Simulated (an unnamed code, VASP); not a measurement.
# One calculation of Be3CdS2, two programs

```
Be Cd S
1.0
     5.59760    0.00000    0.00000
    -2.79880    4.84766    0.00000
     0.00000    0.00000    3.14194
Be Cd S
3 1 2
Cartesian
  1.3994 2.4238 1.5710
  2.7988 0.0000 1.5710
  -1.3994 2.4238 1.5710
  0.0000 0.0000 1.5710
  2.7988 1.6159 0.0000
  0.0000 3.2318 0.0000
```

Change from the starting cell: species swapped into the ErCo3Ge2 type (P6mm, No. 183).

Alike in both runs: functional PBE; k mesh 12 × 12 × 12; occupations gaussian, width 0.1 eV; no spin polarisation.

The unnamed code relaxed the structure, and its values are those at the end. VASP's run is a single point on that final structure, the one shown.

```csv
,VASP,unnamed code
version,VASP 6.6.1,unnamed code
potentials or method,"VASP PAW PBE potentials, release 64 (Be, Cd, S)","scalar-relativistic, plane waves, PAW"
plane-wave cutoff (eV),600,420
valence electrons in the cell,30,38
```

|  | VASP | unnamed code | unnamed code less VASP |
| --- | --- | --- | --- |
| gap on the k mesh at the Fermi level (eV) | none | none | - |
| pressure (GPa) | 0.0 | 0.0 | -0.05 |

A gap of «none» marks a metal or a gap that the smearing closes. The functional is the same, so the differences come from potentials, cutoffs and numerics. VASP's potentials hold 30 valence electrons a cell and the unnamed code's 38, so a difference there can come from the potentials and not from the codes.

Cost of the runs:

- unnamed code: 51 s of wall time on 1 thread of an Intel Xeon at 2.7 GHz, started by `dft run input.yaml --threads 1 --pin off --max-ram 2560MiB --backend cpu --events-out ev --progress --plain --runs-dir out`.

Each run was timed once on a shared host, so it is rough. The unnamed code's time covers its whole relaxation, of 4 steps. The unnamed code was a development build. These times show the scale of the cost.
